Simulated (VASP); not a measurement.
# AlCo (Pm-3m) in VASP: further runs

The runs below take AlCo through relaxation of cell and atoms, single point, with LDA.

Everything below comes from runs of VASP 6.6.1. Logs are shortened: lines on timing, memory, paths and dates and some standing lists are left out, and cuts for length are marked.

## 1. The cell of the first run

The structure is cubic, space group Pm-3m (No. 221). Conventional cell: a = 2.819 Å, b = 2.819 Å, c = 2.819 Å, α = 90.00°, β = 90.00°, γ = 90.00°. Al (site symmetry m-3m) has 8 Co at 2.44 Å and 6 Al at 2.82 Å within 3.2 Å. Within 3.2 Å of Co (site symmetry m-3m) lie 8 Al at 2.44 Å and 6 Co at 2.82 Å.

## 2. Relaxation of cell and atoms, LDA, collinear spin, ferromagnetic start, target pressure 30 GPa, at which the enthalpy is minimised

Contents of INCAR:

```
SYSTEM = AlCo
ALGO     = Normal         ! electronic algorithm
EDIFF    = 1E-7           ! SCF threshold, eV
EDIFFG   = -0.1           ! ionic threshold
ENCUT    = 600            ! plane-wave cutoff, eV
GGA      = CA             ! functional
GGA_COMPAT= .False.      
IBRION   = 2              ! ionic algorithm
ISIF     = 3              ! what is computed and relaxed
ISMEAR   = -1             ! smearing method
ISPIN    = 2              ! spin polarisation
LASPH    = .True.         ! aspherical terms in the spheres
LCHARG   = .False.        ! write CHGCAR
LMAXMIX  = 4              ! l up to which the mixer works
LORBIT   = 11             ! projections on sites
LREAL    = .False.        ! projectors in reciprocal space
LWAVE    = .False.        ! write WAVECAR
MAGMOM   = 0 2.5          ! initial moments
NELM     = 200            ! most SCF steps
NELMIN   = 4            
NSW      = 80             ! ionic steps
PREC     = Accurate       ! precision mode
PSTRESS  = 300.0        
SIGMA    = 0.1            ! smearing width, eV
```

Contents of KPOINTS:

```
Automatic mesh
0
Gamma
  8 8 8
  0.5 0.5 0.5
```

Contents of POSCAR:

```
AlCo
1.0
    2.8194030000      0.0000000000      0.0000000000
    0.0000000000      2.8194030000      0.0000000000
    0.0000000000      0.0000000000      2.8194030000
Al Co
1 1
Direct
    0.0000000000      0.0000000000      0.0000000000
    0.5000000000      0.5000000000      0.5000000000
```

Potentials or basis: VASP PAW LDA potentials, release 64 (Al, Co).

Run with:

```console
> cat potpaw_LDA.64/Al/POTCAR potpaw_LDA.64/Co/POTCAR > POTCAR
> mpirun -np 1 vasp_std > vasp.out
```

OUTCAR:

```text
SYSTEM = AlCo
   EDIFF = 1E-7
   EDIFFG = -0.1
   ENCUT = 600
   GGA = CA
   IBRION = 2
   ISIF = 3
   ISMEAR = -1
   ISPIN = 2
   LASPH = .True.
   LORBIT = 11
   LREAL = .False.
   NELM = 200
   NELMIN = 4
   NSW = 80
   PREC = Accurate
   PSTRESS = 300.0

 ion  position               nearest neighbor table
   1  0.000  0.000  0.000-   2 2.44   2 2.44   2 2.44   2 2.44   2 2.44   2 2.44   2 2.44   2 2.44

   2  0.500  0.500  0.500-   1 2.44   1 2.44   1 2.44   1 2.44   1 2.44   1 2.44   1 2.44   1 2.44

  LATTYP: Found a simple cubic cell.
 ALAT       =     2.8194030000

  Lattice vectors:

 A1 = (   2.8194030000,   0.0000000000,   0.0000000000)
 A2 = (   0.0000000000,   2.8194030000,   0.0000000000)
 A3 = (   0.0000000000,   0.0000000000,   2.8194030000)

Analysis of symmetry for initial positions (statically):
=====================================================================
 Subroutine PRICEL returns:
 Original cell was already a primitive cell.

 Routine SETGRP: Setting up the symmetry group for a
 simple cubic supercell.

 Subroutine GETGRP returns: Found 48 space group operations
 (whereof 48 operations were pure point group operations)
 out of a pool of 48 trial point group operations.

The static configuration has the point symmetry O_h .

Analysis of symmetry for dynamics (positions and initial velocities):
=====================================================================
 Subroutine PRICEL returns:
 Original cell was already a primitive cell.

 Routine SETGRP: Setting up the symmetry group for a
 simple cubic supercell.

 Subroutine GETGRP returns: Found 48 space group operations
 (whereof 48 operations were pure point group operations)
 out of a pool of 48 trial point group operations.

The dynamic configuration has the point symmetry O_h .

Analysis of structural, dynamic, and magnetic symmetry:
=====================================================================
 Subroutine PRICEL returns:
 Original cell was already a primitive cell.

 Routine SETGRP: Setting up the symmetry group for a
 simple cubic supercell.

 Subroutine GETGRP returns: Found 48 space group operations
 (whereof 48 operations were pure point group operations)
 out of a pool of 48 trial point group operations.

The overall configuration has the point symmetry O_h .

 Subroutine INISYM returns: Found 48 space group operations
 (whereof 48 operations are pure point group operations),
 and found     1 'primitive' translations

----------------------------------------------------------------------------------------

                                     Primitive cell

  volume of cell :      22.4115

  direct lattice vectors                    reciprocal lattice vectors
     2.819403000  0.000000000  0.000000000     0.354685017  0.000000000  0.000000000
     0.000000000  2.819403000  0.000000000     0.000000000  0.354685017  0.000000000
     0.000000000  0.000000000  2.819403000     0.000000000  0.000000000  0.354685017

  length of vectors
     2.819403000  2.819403000  2.819403000     0.354685017  0.354685017  0.354685017

  position of ions in fractional coordinates (direct lattice)
     0.000000000  0.000000000  0.000000000
     0.500000000  0.500000000  0.500000000

  ion indices of the primitive-cell ions
   primitive index   ion index
                 1           1
                 2           2

----------------------------------------------------------------------------------------

 KPOINTS: Automatic mesh

Automatic generation of k-mesh.
 Grid dimensions read from file:
 generate k-points for:    8    8    8

 Generating k-lattice:

  Cartesian coordinates                     Fractional coordinates (reciprocal lattice)
     0.044335627  0.000000000  0.000000000     0.125000000  0.000000000  0.000000000
     0.000000000  0.044335627  0.000000000     0.000000000  0.125000000  0.000000000
     0.000000000  0.000000000  0.044335627     0.000000000  0.000000000  0.125000000

  Length of vectors
     0.044335627  0.044335627  0.044335627

  Shift w.r.t. Gamma in fractional coordinates (k-lattice)
     0.500000000  0.500000000  0.500000000

 Subroutine IBZKPT returns following result:
 ===========================================

 Found     20 irreducible k-points:

 Following reciprocal coordinates:
            Coordinates               Weight
  0.062500  0.062500  0.062500      8.000000
  0.187500  0.062500  0.062500     24.000000
  0.312500  0.062500  0.062500     24.000000
  0.437500  0.062500  0.062500     24.000000
  0.187500  0.187500  0.062500     24.000000
  0.312500  0.187500  0.062500     48.000000
[... 12 lines left out ...]
  0.437500  0.437500  0.312500     24.000000
  0.437500  0.437500  0.437500      8.000000
   k-points           NKPTS =     20   k-points in BZ     NKDIM =     20   number of bands    NBANDS=     11
   number of dos      NEDOS =    301   number of ions     NIONS =      2
   total plane-waves  NPLWV =  13824
   dimension x,y,z NGX =    24 NGY =   24 NGZ =   24
   dimension x,y,z NGXF=    48 NGYF=   48 NGZF=   48
   ions per type =               1   1
   NGX,Y,Z   is equivalent  to a cutoff of  14.15, 14.15, 14.15 a.u.
   NGXF,Y,Z  is equivalent  to a cutoff of  28.30, 28.30, 28.30 a.u.
 SYSTEM =  AlCo
   PREC   = accura    normal or accurate (medium, high low for compatibility)
   ISTART =      0    job   : 0-new  1-cont  2-samecut
   ICHARG =      2    charge: 1-file 2-atom 10-const
   ISPIN  =      2    spin polarized calculation?
   LNONCOLLINEAR =      F non collinear calculations
   LSORBIT =      F    spin-orbit coupling
   LASPH  =      T    aspherical Exc in radial PAW
   ENCUT  =  600.0 eV  44.10 Ry    6.64 a.u.   5.63  5.63  5.63*2*pi/ulx,y,z
   NELM   =    200;   NELMIN=  4; NELMDL= -5     # of ELM steps
   EDIFF  = 0.1E-06   stopping-criterion for ELM
   LREAL  =      F    real-space projection
   EDIFFG = -.1E+00   stopping-criterion for IOM
   NSW    =     80    number of steps for IOM
   IBRION =      2    ionic relax: 0-MD 1-quasi-New 2-CG
   NFREE  =      1    steps in history (QN), initial steepest desc. (CG)
   ISIF   =      3    stress and relaxation
   ISYM   =      2    0-nonsym 1-usesym 2-fastsym
   POTIM  = 0.5000    time-step for ionic-motion
   TEBEG  =    0.0;   TEEND  =   0.0 temperature during run
   PSTRESS=  300.0 pullay stress
   NELECT =      12.0000    total number of electrons
   NUPDOWN=      -1.0000    fix difference up-down
   EMIN   =  10.00;   EMAX   =-10.00  energy-range for DOS
   EFERMI =   0.00;   METHOD = LEGACY
   ISMEAR =    -1;   SIGMA  =   0.10  broadening in eV -4-tet -1-fermi 0-gaus
   EFERMI_NEDOS =   21; number of points for ismear=-14 and -15
   IALGO  =     38    algorithm
   IMIX   =      4    mixing-type and parameters
     AMIX     =   0.40;   BMIX     =  1.00
     AMIX_MAG =   1.60;   BMIX_MAG =  1.00
  volume/ion in A,a.u.               =      11.21        75.62
  Fermi-wavevector in a.u.,A,eV,Ry     =   1.329367  2.512139 24.044427  1.767215
  Thomas-Fermi vector in A             =   2.458534
   LORBIT       =     11    0 simple, 1 ext, 2 COOP (PROOUT), +10 PAW based schemes
   GGA     = CA    functional components
   LHFCALC =     F    Hartree Fock is set to
   AEXX    =    0.0000 exact exchange contribution
   IVDW    =     0    specifies the selected vdW correction
   LEPSILON=     F    determine dielectric tensor
   LRPA    =     F    only Hartree local field effects (RPA)
 conjugate gradient relaxation of ions
 spin polarized calculation
  energy-cutoff  :      600.00
  volume of cell :       22.41
 maximum number of plane-waves:       755
 NGX is ok and might be reduce to    24

--------------------------------------- Ionic step        1  -------------------------------------------

 number of electron      11.9999996 magnetization      -0.0030636

 number of electron      11.9999996 magnetization       0.0000324

 Free energy of the ion-electron system (eV)
  ---------------------------------------------------
  ext. energy  EPLUGINS =         0.00000000
  ---------------------------------------------------
  free energy    TOTEN  =       -13.71303315 eV

  energy without entropy =      -13.68505392  energy(sigma->0) =      -13.69904353

------------------------ aborting loop because EDIFF is reached ----------------------------------------

  FORCE on cell =-STRESS in cart. coord.  units (eV):
  Direction    XX          YY          ZZ          XY          YZ          ZX
  --------------------------------------------------------------------------------------
  -------------------------------------------------------------------------------------
  Total       -0.6878989     -0.6878989     -0.6878989     -0.0000000      0.0000000      0.0000000
  in kB      -49.1771903    -49.1771903    -49.1771903     -0.0000000      0.0000000      0.0000000
  external PRESSURE =    -349.1771903 kB  Pullay stress =     300.0000000 kB
[... 105 lines left out ...]
--------------------------------------- Ionic step        4  -------------------------------------------

 number of electron      11.9999999 magnetization      -0.0000003

 number of electron      11.9999999 magnetization       0.0000003

 Free energy of the ion-electron system (eV)
  ---------------------------------------------------
  ext. energy  EPLUGINS =         0.00000000
  ---------------------------------------------------
  free energy    TOTEN  =       -13.53083342 eV

  energy without entropy =      -13.50927522  energy(sigma->0) =      -13.52005432

 E-fermi :  12.7273     XC(G=0): -13.3636

 val. band max:       12.6426613767   @ k =   0.4375   0.4375   0.0625
 cond. band min:      12.7598686713   @ k =   0.4375   0.4375   0.3125
 fundamental gap:      0.1172072946
 Fermi energy:        12.7273009702

 spin component 1

 k-point     1 :       0.0625    0.0625    0.0625
  band No.  band energies     occupation
      1       0.8062      1.00000
      2       8.9484      1.00000
      3       8.9484      1.00000
      4      11.6020      0.99999
      5      11.6344      0.99998
      6      11.6344      0.99998
      7      18.7777      0.00000
      8      18.7777      0.00000
      9      19.4634      0.00000
     10      23.4632      0.00000
     11      23.4632      0.00000
[... 253 lines left out ...]
 k-point    20 :       0.4375    0.4375    0.4375
  band No.  band energies     occupation
      1       7.7795      1.00000
      2       8.0977      1.00000
      3       8.0977      1.00000
      4      12.1525      0.99682
      5      12.1525      0.99682
      6      13.8338      0.00002
      7      15.3867      0.00000
      8      15.3867      0.00000
      9      18.3797      0.00000
     10      19.5502      0.00000
     11      19.5502      0.00000
 Fermi energy:        12.7273009702

 spin component 2

 k-point     1 :       0.0625    0.0625    0.0625
  band No.  band energies     occupation
      1       0.8062      1.00000
      2       8.9484      1.00000
      3       8.9484      1.00000
      4      11.6020      0.99999
      5      11.6344      0.99998
      6      11.6344      0.99998
      7      18.7777      0.00000
      8      18.7777      0.00000
      9      19.4634      0.00000
     10      23.4632      0.00000
     11      23.4632      0.00000
[... 293 lines left out ...]
  FREE ENERGIE OF THE ION-ELECTRON SYSTEM (eV)
  ---------------------------------------------------
  free  energy   TOTEN  =       -13.5308334202 eV

  energy  without entropy=      -13.5092752207  energy(sigma->0) =      -13.52005432

  enthalpy is  TOTEN    =        -9.8706250366 eV   P V=        3.6602083836

 reached required accuracy - stopping structural energy minimisation

 total charge

# of ion       s       p       d       tot
------------------------------------------
    1        0.426   0.519   0.000   0.945
    2        0.509   0.659   7.676   8.844
--------------------------------------------------
tot          0.934   1.177   7.676   9.788

 magnetization (x)

# of ion       s       p       d       tot
------------------------------------------
    1        0.000   0.000   0.000   0.000
    2       -0.000  -0.000  -0.000  -0.000
--------------------------------------------------
tot          0.000   0.000  -0.000  -0.000
```

Run time: 29 s. Hardware: 1 thread of Intel Xeon 8481C, shared host; peak memory 0.14 GiB.

Results:

```
Free energy                                                : -13.5308 eV
Relaxed volume                                             : 9.77 Å³/atom
Relaxed cell                                               : a = 2.694 Å, b = 2.694 Å, c = 2.694 Å, α = 90.00°, β = 90.00°, γ = 90.00°
Space group after relaxing (to 0.1 Å)                      : Pm-3m (No. 221)
Energy change on relaxing (the run minimises the enthalpy) : +91.1 meV/atom
Ionic steps                                                : 4
Pressure after relaxing                                    : 29.3 GPa
Band gap on the k mesh                                     : zero (filled and empty bands overlap)
Net moment                                                 : 0.00 μB per cell
Valence electrons inside the program's atomic spheres      : Al 0.94; Co 8.84
```

The path:
| step | energy change (eV) | largest force (eV/Å) | pressure (GPa) | volume (Å³) |
| --- | --- | --- | --- | --- |
| 1 | 0.0000 | 0.0000 | -4.92 | 22.41 |
| 2 | 2.2663 | 0.0000 | 153.37 | 15.39 |
| 3 | 0.1555 | 0.0000 | 26.74 | 19.70 |
| 4 | 0.1822 | 0.0000 | 29.30 | 19.55 |

Final structure:
```yaml
crystal:
  lattice:
    - [2.69380, 0.00000, 0.00000]
    - [0.00000, 2.69380, 0.00000]
    - [0.00000, 0.00000, 2.69380]
  atoms:
    - { symbol: Al, position: [0.00000, 0.00000, 0.00000] }
    - { symbol: Co, position: [0.50000, 0.50000, 0.50000] }
```

Caveat: the cell is relaxed towards a set pressure, so the run minimises the enthalpy, not the energy; the moments typed at the start vanished in this run.

## 3. Single point, LDA, collinear spin, ferromagnetic start

This run uses another cell than the first one, of 10.87 Å³/atom.

Contents of INCAR:

```
  PREC = Accurate
  ENCUT = 600
  EDIFF = 1E-6
  ISMEAR = -1
  SIGMA = 0.1
  LREAL = F
  LASPH = T
  NELM = 200
  ALGO = Normal
  ISIF = 2
  LWAVE = F
  LCHARG = T
  ISPIN = 2
  MAGMOM = 0 2.5
  LORBIT = 11
  LMAXMIX = 4
  GGA = CA
  LELF = T
  LVHAR = T
  NBANDS = 17
  GGA_COMPAT = F
```

KPOINTS is that of step 2.

Contents of POSCAR:

```
AlCo
1.0
    2.7910425217      0.0000000000      0.0000000000
    0.0000000000      2.7910425217      0.0000000000
    0.0000000000      0.0000000000      2.7910425217
Al Co
1 1
Direct
    0.0000000000      0.0000000000      0.0000000000
    0.5000000000      0.5000000000      0.5000000000
```

Potentials or basis: VASP PAW LDA potentials, release 64 (Al, Co).

Run with:

```console
> cat potpaw_LDA.64/Al/POTCAR potpaw_LDA.64/Co/POTCAR > POTCAR
> mpirun -np 1 vasp_std > vasp.out
```

It took 7.1 s on 1 thread of Intel Xeon 8481C, shared host; peak memory 0.14 GiB.

It converged, with:

* Free energy: -13.7212 eV
* Pressure: 1.3 GPa
* Band gap on the k mesh: zero (filled and empty bands overlap)
* Net moment: 0.00 μB per cell
* Valence electrons inside the program's atomic spheres: Al 0.87; Co 8.60

Levels at points of the mesh, in eV from the Fermi level:
Spin up:
| k point | band 3 | band 4 | band 5 | band 6 | band 7 | band 8 | band 9 | band 10 |
| --- | --- | --- | --- | --- | --- | --- | --- | --- |
| (0.06, 0.06, 0.06) | -3.21 | -0.95 | -0.92 | -0.92 | 5.56 | 5.56 | 6.12 | 10.19 |
Spin down:
```csv
k point,band 4,band 5,band 6,band 7,band 8,band 9
"(0.06, 0.06, 0.06)",-0.95,-0.92,-0.92,5.56,5.56,6.12
```

Caveat: the moments typed at the start vanished in this run.

The gap in the log of VASP goes by the Fermi energy; the results here count the filled bands.